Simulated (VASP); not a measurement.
# GaAg2SbS (P4/mmm) in VASP: a series of runs, part 2 of 2

VASP 6.6.1.

**3. Single point, PBE**

This run uses another cell than the first one, of 24.92 Å³/atom.

Contents of INCAR:

```
SYSTEM = GaAg2SbS
PREC = Accurate
ENCUT = 500
EDIFF = 1E-6
ISMEAR = 0
SIGMA = 0.15
LREAL = .False.
LASPH = .True.
NELM = 120
ALGO = Normal
ISIF = 2
LWAVE = .False.
LCHARG = .False.
GGA = PE
NBANDS = 31
GGA_COMPAT = .False.
```

Contents of KPOINTS:

```
regular mesh
0
Gamma
  3 3 3
  0 0 0
```

Contents of POSCAR:

```
GaAg2SbS
1.0
    4.9569322698      0.0000000000      0.0000000000
    0.0000000000      4.9569322698      0.0000000000
    0.0000000000      0.0000000000      5.0718068648
Ga Ag Sb S
1 2 1 1
Direct
    0.5000000000      0.5000000000      0.5000000000
    0.0000000000      0.5000000000      0.5000000000
    0.5000000000      0.0000000000      0.5000000000
    0.5000000000      0.5000000000      0.0000000000
    0.0000000000      0.0000000000      0.0000000000
```

Potentials or basis: VASP PAW PBE potentials, release 64 (Ga_d, Ag, Sb, S).

On the command line:

```sh
> cat potpaw_PBE.64/Ga_d/POTCAR potpaw_PBE.64/Ag/POTCAR potpaw_PBE.64/Sb/POTCAR potpaw_PBE.64/S/POTCAR > POTCAR
> mpirun -np 1 vasp_std > vasp.out
```

OUTCAR:

```text
SYSTEM = GaAg2SbS
   PREC = Accurate
   ENCUT = 500
   EDIFF = 1E-6
   ISMEAR = 0
   LREAL = .False.
   LASPH = .True.
   NELM = 120
   ISIF = 2
   GGA = PE

 ion  position               nearest neighbor table
   1  0.500  0.500  0.500-   2 2.48   3 2.48   3 2.48   2 2.48   4 2.54   4 2.54
   2  0.000  0.500  0.500-   1 2.48   1 2.48   3 3.51   3 3.51   3 3.51   3 3.51   4 3.55   4 3.55
                             4 3.55   4 3.55
   3  0.500  0.000  0.500-   1 2.48   1 2.48   2 3.51   2 3.51   2 3.51   2 3.51   4 3.55   4 3.55
                             4 3.55   4 3.55
   4  0.500  0.500  0.000-   1 2.54   1 2.54   3 3.55   2 3.55   2 3.55   3 3.55   3 3.55   3 3.55
                             2 3.55   2 3.55
   5  0.000  0.000  0.000-

  LATTYP: Found a simple tetragonal cell.
 ALAT       =     4.9569322698
 C/A-ratio  =     1.0231745339

  Lattice vectors:

 A1 = (   4.9569322698,   0.0000000000,   0.0000000000)
 A2 = (   0.0000000000,   4.9569322698,   0.0000000000)
 A3 = (   0.0000000000,   0.0000000000,   5.0718068648)

Analysis of symmetry for initial positions (statically):
=====================================================================
 Subroutine PRICEL returns:
 Original cell was already a primitive cell.

 Routine SETGRP: Setting up the symmetry group for a
 simple tetragonal supercell.

 Subroutine GETGRP returns: Found 16 space group operations
 (whereof 16 operations were pure point group operations)
 out of a pool of 16 trial point group operations.

The static configuration has the point symmetry D_4h.

Analysis of symmetry for dynamics (positions and initial velocities):
=====================================================================
 Subroutine PRICEL returns:
 Original cell was already a primitive cell.

 Routine SETGRP: Setting up the symmetry group for a
 simple tetragonal supercell.

 Subroutine GETGRP returns: Found 16 space group operations
 (whereof 16 operations were pure point group operations)
 out of a pool of 16 trial point group operations.

The dynamic configuration has the point symmetry D_4h.
[... 107 lines left out ...]
  volume/ion in A,a.u.               =      24.92       168.20
  Fermi-wavevector in a.u.,A,eV,Ry     =   1.174351  2.219201 18.763795  1.379100
  Thomas-Fermi vector in A             =   2.310749
   LORBIT       =      0    0 simple, 1 ext, 2 COOP (PROOUT), +10 PAW based schemes
   GGA     = PE    functional components
   LHFCALC =     F    Hartree Fock is set to
   AEXX    =    0.0000 exact exchange contribution
   IVDW    =     0    specifies the selected vdW correction
   LEPSILON=     F    determine dielectric tensor
   LRPA    =     F    only Hartree local field effects (RPA)
 non-spin polarized calculation
 Gauss-broadening in eV      SIGMA  =   0.15
  energy-cutoff  :      500.00
  volume of cell :      124.62
 maximum number of plane-waves:      3187
   NGX = 19   NGY = 19   NGZ = 19

 number of electron      46.0000020 magnetization

 Free energy of the ion-electron system (eV)
  ---------------------------------------------------
  ext. energy  EPLUGINS =         0.00000000
  ---------------------------------------------------
  free energy    TOTEN  =       -13.41923502 eV

  energy without entropy =      -13.37833162  energy(sigma->0) =      -13.39878332

 E-fermi :   4.4239     XC(G=0):  -9.7346

 val. band max:        4.4222620789   @ k =   0.0000   0.0000   0.0000
 cond. band min:       4.8035020708   @ k =   0.3333   0.3333   0.0000
 fundamental gap:      0.3812399919
 Fermi energy:         4.4238752620

 k-point     1 :       0.0000    0.0000    0.0000
  band No.  band energies     occupation
      1     -10.9092      2.00000
      2     -10.7496      2.00000
      3     -10.7091      2.00000
      4     -10.7091      2.00000
      5     -10.6254      2.00000
      6      -7.1463      2.00000
[... 193 lines left out ...]
     30      11.3199      0.00000
     31      11.4249      0.00000

------------------------ aborting loop because EDIFF is reached ----------------------------------------

  FORCE on cell =-STRESS in cart. coord.  units (eV):
  Direction    XX          YY          ZZ          XY          YZ          ZX
  --------------------------------------------------------------------------------------
  -------------------------------------------------------------------------------------
  Total       -0.1430567     -0.1430567     -0.2918416      0.0000000      0.0000000     -0.0000000
  in kB       -1.8392054     -1.8392054     -3.7520544      0.0000000      0.0000000     -0.0000000
  external PRESSURE =      -2.4768218 kB  Pullay stress =       0.0000000 kB

 VOLUME and BASIS-vectors are now :
 -----------------------------------------------------------------------------
  energy-cutoff  :      500.00
  volume of cell :      124.62
      direct lattice vectors                 reciprocal lattice vectors
     4.956932270  0.000000000  0.000000000     0.201737677  0.000000000  0.000000000
     0.000000000  4.956932270  0.000000000     0.000000000  0.201737677  0.000000000
     0.000000000  0.000000000  5.071806865     0.000000000  0.000000000  0.197168391

 POSITION                                       TOTAL-FORCE (eV/Angst)
 -----------------------------------------------------------------------------------
      2.47847      2.47847      2.53590         0.000000      0.000000      0.000000
      0.00000      2.47847      2.53590         0.000000      0.000000      0.000000
      2.47847      0.00000      2.53590         0.000000      0.000000      0.000000
      2.47847      2.47847      0.00000         0.000000      0.000000      0.000000
      0.00000      0.00000      0.00000         0.000000      0.000000      0.000000
 -----------------------------------------------------------------------------------
    total drift:                                0.000000      0.000000      0.000000

  FREE ENERGIE OF THE ION-ELECTRON SYSTEM (eV)
  ---------------------------------------------------
  free  energy   TOTEN  =       -13.4192350222 eV

  energy  without entropy=      -13.3783316171  energy(sigma->0) =      -13.39878332
```

OSZICAR:

```text
N       E                     dE             d eps       ncg     rms          rms(c)
DAV:   1     0.343687654476E+03    0.34369E+03   -0.20025E+04   393   0.163E+03
DAV:   2     0.182503147187E+02   -0.32544E+03   -0.30750E+03   423   0.466E+02
DAV:   3    -0.134194892986E+02   -0.31670E+02   -0.30886E+02   435   0.106E+02
DAV:   4    -0.145662961104E+02   -0.11468E+01   -0.11436E+01   429   0.222E+01
DAV:   5    -0.145865458515E+02   -0.20250E-01   -0.20246E-01   442   0.281E+00    0.736E+00
DAV:   6    -0.135352162601E+02    0.10513E+01   -0.58746E+00   469   0.182E+01    0.594E+00
DAV:   7    -0.134323309720E+02    0.10289E+00   -0.87270E-01   400   0.470E+00    0.320E+00
DAV:   8    -0.134218889945E+02    0.10442E-01   -0.11717E-01   457   0.225E+00    0.747E-01
DAV:   9    -0.134190121148E+02    0.28769E-02   -0.11741E-02   401   0.737E-01    0.305E-01
DAV:  10    -0.134191796418E+02   -0.16753E-03   -0.14593E-03   442   0.277E-01    0.112E-01
DAV:  11    -0.134192271798E+02   -0.47538E-04   -0.73335E-05   488   0.549E-02    0.335E-02
DAV:  12    -0.134192348075E+02   -0.76277E-05   -0.19863E-05   464   0.302E-02    0.417E-03
DAV:  13    -0.134192350222E+02   -0.21466E-06   -0.13911E-06   288   0.734E-03
   1 F= -.13419235E+02 E0= -.13398783E+02  d E =-.409034E-01
```

Run time: 26 s. Hardware: 1 thread of Intel Xeon (Emerald Rapids), shared host; peak memory 0.23 GiB.

What came out:

| Item | Value |
| --- | --- |
| Free energy | -13.4192 eV |
| Pressure | -0.2 GPa |
| Band gap on the k mesh | zero (bands 23 and 24 overlap by 0.64 eV) |

Stress tensor (GPa, compression positive):
```
-0.18  0.00  0.00
 0.00 -0.18  0.00
 0.00  0.00 -0.38
```

Caveat: the k points lie up to 0.42 Å⁻¹ apart, too coarse for converged energies and pressures of a metal; spin-orbit coupling is left out, which moves the levels of the heavy elements.

**4. Single point, PBE**

This run uses another cell than the first one, of 31.29 Å³/atom.

INCAR is that of step 3.

Contents of KPOINTS:

```
Automatic mesh
0
Gamma
  3 3 2
  0 0 0
```

Contents of POSCAR:

```
GaAg2SbS
1.0
    5.3935062256      0.0000000000      0.0000000000
    0.0000000000      5.3935062256      0.0000000000
    0.0000000000      0.0000000000      5.3786098945
Ga Ag Sb S
1 2 1 1
Direct
    0.5000000000      0.5000000000      0.5000000000
    0.0000000000      0.5000000000      0.0000000000
    0.5000000000      0.0000000000      0.0000000000
    0.5000000000      0.5000000000      0.0000000000
    0.0000000000      0.0000000000      0.0000000000
```

On the command line:

```sh
> cat potpaw_PBE.64/Ga_d/POTCAR potpaw_PBE.64/Ag/POTCAR potpaw_PBE.64/Sb/POTCAR potpaw_PBE.64/S/POTCAR > POTCAR
> mpirun -np 1 vasp_std > vasp.out
```

It took 62 s on 1 thread of Intel Xeon 8481C, shared host; peak memory 0.25 GiB.

The run converged. Its results:

- Free energy: -15.2691 eV
- Pressure: 0.4 GPa
- Band gap on the k mesh: zero (bands 23 and 24 overlap by 1.33 eV)

Stress tensor (GPa, compression positive):
```
0.50 0.00 0.00
0.00 0.50 0.00
0.00 0.00 0.15
```

Levels at points of the mesh, in eV from the Fermi level:
| k point | band 20 | band 21 | band 22 | band 23 | band 24 | band 25 | band 26 | band 27 |
| --- | --- | --- | --- | --- | --- | --- | --- | --- |
| (0.00, 0.00, 0.00) | -3.62 | -2.66 | -1.40 | -1.22 | -1.22 | 0.19 | 1.45 | 2.70 |
| (0.00, 0.00, 0.50) | -3.45 | -1.77 | -0.93 | -0.93 | 0.54 | 1.35 | 1.35 | 1.90 |

Caveat: the k points lie up to 0.58 Å⁻¹ apart, too coarse for converged energies and pressures of a metal; spin-orbit coupling is left out, which moves the levels of the heavy elements.

**5. Single point, PBE**

This run uses another cell than the first one, of 21.77 Å³/atom.

Contents of INCAR:

```
PREC = Accurate ; ENCUT = 500
EDIFF = 1E-6 ; ISMEAR = 0
SIGMA = 0.15 ; LREAL = F
LASPH = T ; NELM = 120
ALGO = Normal ; ISIF = 2
LWAVE = F ; LCHARG = T
GGA = PE ; LELF = T
LVHAR = T ; NBANDS = 31
GGA_COMPAT = F
```

Contents of KPOINTS:

```
Automatic mesh
0
Gamma
  3 3 2
```

Contents of POSCAR:

```
GaAg2SbS
1.0
    3.6407605644      0.0000000000      0.0000000000
    0.0000000000      3.6407605644      0.0000000000
    0.0000000000      0.0000000000      8.2109110854
Ga Ag Sb S
1 2 1 1
Direct
    0.5000000000      0.5000000000      0.0000000000
    0.0000000000      0.0000000000      0.6852154528
    0.0000000000      0.0000000000      0.3147845472
    0.5000000000      0.5000000000      0.5000000000
    0.0000000000      0.0000000000      0.0000000000
```

Potentials or basis: VASP PAW PBE potentials, release 64 (Ga_d, Ag, Sb, S).

On the command line:

```sh
> cat potpaw_PBE.64/Ga_d/POTCAR potpaw_PBE.64/Ag/POTCAR potpaw_PBE.64/Sb/POTCAR potpaw_PBE.64/S/POTCAR > POTCAR
> mpirun -np 1 vasp_std > vasp.out
```

OUTCAR:

```text
PREC = Accurate
   ENCUT = 500
   EDIFF = 1E-6
   ISMEAR = 0
   LREAL = F
   LASPH = T
   NELM = 120
   ISIF = 2
   GGA = PE

 ion  position               nearest neighbor table
   1  0.500  0.500  0.000-   5 2.57   5 2.57   5 2.57   5 2.57
   2  0.000  0.000  0.685-   5 2.58   4 2.99   4 2.99   4 2.99   4 2.99   3 3.04
   3  0.000  0.000  0.315-   5 2.58   4 2.99   4 2.99   4 2.99   4 2.99   2 3.04
   4  0.500  0.500  0.500-   2 2.99   3 2.99   2 2.99   3 2.99   2 2.99   3 2.99   2 2.99   3 2.99

   5  0.000  0.000  0.000-   1 2.57   1 2.57   1 2.57   1 2.57   3 2.58   2 2.58

  LATTYP: Found a simple tetragonal cell.
 ALAT       =     3.6407605644
 C/A-ratio  =     2.2552735727

  Lattice vectors:

 A1 = (   3.6407605644,   0.0000000000,   0.0000000000)
 A2 = (   0.0000000000,   3.6407605644,   0.0000000000)
 A3 = (   0.0000000000,   0.0000000000,   8.2109110854)

Analysis of symmetry for initial positions (statically):
=====================================================================
 Subroutine PRICEL returns:
 Original cell was already a primitive cell.

 Routine SETGRP: Setting up the symmetry group for a
 simple tetragonal supercell.

 Subroutine GETGRP returns: Found 16 space group operations
 (whereof 16 operations were pure point group operations)
 out of a pool of 16 trial point group operations.

The static configuration has the point symmetry D_4h.

Analysis of symmetry for dynamics (positions and initial velocities):
=====================================================================
 Subroutine PRICEL returns:
 Original cell was already a primitive cell.

 Routine SETGRP: Setting up the symmetry group for a
 simple tetragonal supercell.

 Subroutine GETGRP returns: Found 16 space group operations
 (whereof 16 operations were pure point group operations)
[... 106 lines left out ...]
   IALGO  =     38    algorithm
   IMIX   =      4    mixing-type and parameters
     AMIX     =   0.40;   BMIX     =  1.00
     AMIX_MAG =   1.60;   BMIX_MAG =  1.00
  volume/ion in A,a.u.               =      21.77       146.89
  Fermi-wavevector in a.u.,A,eV,Ry     =   1.228577  2.321673 20.536641  1.509401
  Thomas-Fermi vector in A             =   2.363497
   LORBIT       =      0    0 simple, 1 ext, 2 COOP (PROOUT), +10 PAW based schemes
   GGA     = PE    functional components
   LHFCALC =     F    Hartree Fock is set to
   AEXX    =    0.0000 exact exchange contribution
   IVDW    =     0    specifies the selected vdW correction
   LEPSILON=     F    determine dielectric tensor
   LRPA    =     F    only Hartree local field effects (RPA)
 non-spin polarized calculation
 Gauss-broadening in eV      SIGMA  =   0.15
  energy-cutoff  :      500.00
  volume of cell :      108.84
 maximum number of plane-waves:      2806
 NGX is ok and might be reduce to    28

 number of electron      46.0000003 magnetization

 Free energy of the ion-electron system (eV)
  ---------------------------------------------------
  ext. energy  EPLUGINS =         0.00000000
  ---------------------------------------------------
  free energy    TOTEN  =       -17.05943513 eV

  energy without entropy =      -17.03774234  energy(sigma->0) =      -17.04858873

 E-fermi :   6.9228     XC(G=0): -10.4240

 val. band max:        5.9282783956   @ k =   0.3333   0.3333   0.0000
 cond. band min:       6.9297199550   @ k =   0.3333   0.0000   0.0000
 fundamental gap:      1.0014415593
 Fermi energy:         6.9228209954

 k-point     1 :       0.0000    0.0000    0.0000
  band No.  band energies     occupation
      1      -8.7792      2.00000
      2      -8.4762      2.00000
      3      -8.4762      2.00000
      4      -8.4503      2.00000
      5      -8.4315      2.00000
      6      -7.5464      2.00000
[... 193 lines left out ...]
     30      12.2214      0.00000
     31      12.7761      0.00000

------------------------ aborting loop because EDIFF is reached ----------------------------------------

  FORCE on cell =-STRESS in cart. coord.  units (eV):
  Direction    XX          YY          ZZ          XY          YZ          ZX
  --------------------------------------------------------------------------------------
  -------------------------------------------------------------------------------------
  Total        0.0582876      0.0582876     -0.1491381      0.0000000      0.0000000      0.0000000
  in kB        0.8580470      0.8580470     -2.1954507      0.0000000      0.0000000      0.0000000
  external PRESSURE =      -0.1597856 kB  Pullay stress =       0.0000000 kB

 VOLUME and BASIS-vectors are now :
 -----------------------------------------------------------------------------
  energy-cutoff  :      500.00
  volume of cell :      108.84
      direct lattice vectors                 reciprocal lattice vectors
     3.640760564  0.000000000  0.000000000     0.274667884  0.000000000  0.000000000
     0.000000000  3.640760564  0.000000000     0.000000000  0.274667884  0.000000000
     0.000000000  0.000000000  8.210911085     0.000000000  0.000000000  0.121789164

 POSITION                                       TOTAL-FORCE (eV/Angst)
 -----------------------------------------------------------------------------------
      1.82038      1.82038      0.00000         0.000000      0.000000     -0.000000
      0.00000      0.00000      5.62624        -0.000000      0.000000      0.015026
      0.00000      0.00000      2.58467        -0.000000     -0.000000     -0.015026
      1.82038      1.82038      4.10546         0.000000      0.000000     -0.000000
      0.00000      0.00000      0.00000         0.000000      0.000000     -0.000000
 -----------------------------------------------------------------------------------
    total drift:                                0.000000      0.000000      0.000000

  FREE ENERGIE OF THE ION-ELECTRON SYSTEM (eV)
  ---------------------------------------------------
  free  energy   TOTEN  =       -17.0594351256 eV

  energy  without entropy=      -17.0377423399  energy(sigma->0) =      -17.04858873
```

stdout:

```text
POSCAR found type information on POSCAR GaAgSbS
 POSCAR found :  4 types and       5 ions
 scaLAPACK will be used
 LDA part: xc-table for (Slater+PW92), standard interpolation
 POSCAR, INCAR and KPOINTS ok, starting setup
 FFT: planning ... GRIDC
 FFT: planning ... GRID_SOFT
 FFT: planning ... GRID
 WAVECAR not read
 entering main loop
```

It took 22 s on 1 thread of Intel Xeon 8481C, shared host; peak memory 0.22 GiB.

Results:

```
Free energy            : -17.0594 eV
Pressure               : 0.0 GPa
Largest force          : 0.015 eV/Å
Band gap on the k mesh : zero (bands 23 and 24 overlap by 2.15 eV)
```

Forces on the atoms (eV/Å):
```
Ga   0.000  0.000  0.000
Ag   0.000  0.000  0.015
Ag   0.000  0.000 -0.015
Sb   0.000  0.000  0.000
S    0.000  0.000  0.000
```

Stress tensor (GPa, compression positive):
```
 0.09  0.00  0.00
 0.00  0.09  0.00
 0.00  0.00 -0.22
```

Caveat: the k points lie up to 0.58 Å⁻¹ apart, too coarse for converged energies and pressures of a metal; spin-orbit coupling is left out, which moves the levels of the heavy elements.

**6. Summary**

| task | cell | k mesh | gap on the mesh (eV) | pressure (GPa) |
| --- | --- | --- | --- | --- |
| relaxation of cell and atoms | relaxed from a = 4.423, b = 4.423, c = 6.874 Å, 5 atoms, atomic positions A | 3 × 3 × 2 | none | -0.3 |
| single point | a = 4.957, b = 4.957, c = 5.072 Å, 5 atoms, atomic positions B | 3 × 3 × 3 | none | -0.2 |
| single point | a = 5.394, b = 5.394, c = 5.379 Å, 5 atoms, atomic positions C | 3 × 3 × 2 | none | 0.4 |
| single point | a = 3.641, b = 3.641, c = 8.211 Å, 5 atoms, atomic positions D | 3 × 3 × 2 | none | 0.0 |

Alike in all rows: level PBE; potentials or basis VASP PAW PBE potentials, release 64 (Ga_d, Ag, Sb, S); no spin polarisation; cutoff (eV) 500; smearing gaussian 0.15 eV.

Caveats: all runs use coarse meshes; spin-orbit coupling is left out, which moves the levels of the heavy elements; a cell axis changed by over 15 % at a fixed basis, so the end point is rough (at least some runs).

Absolute energies hang on the potentials; compare differences alone.

The gap in the log of VASP goes by the Fermi energy; the results here count the filled bands.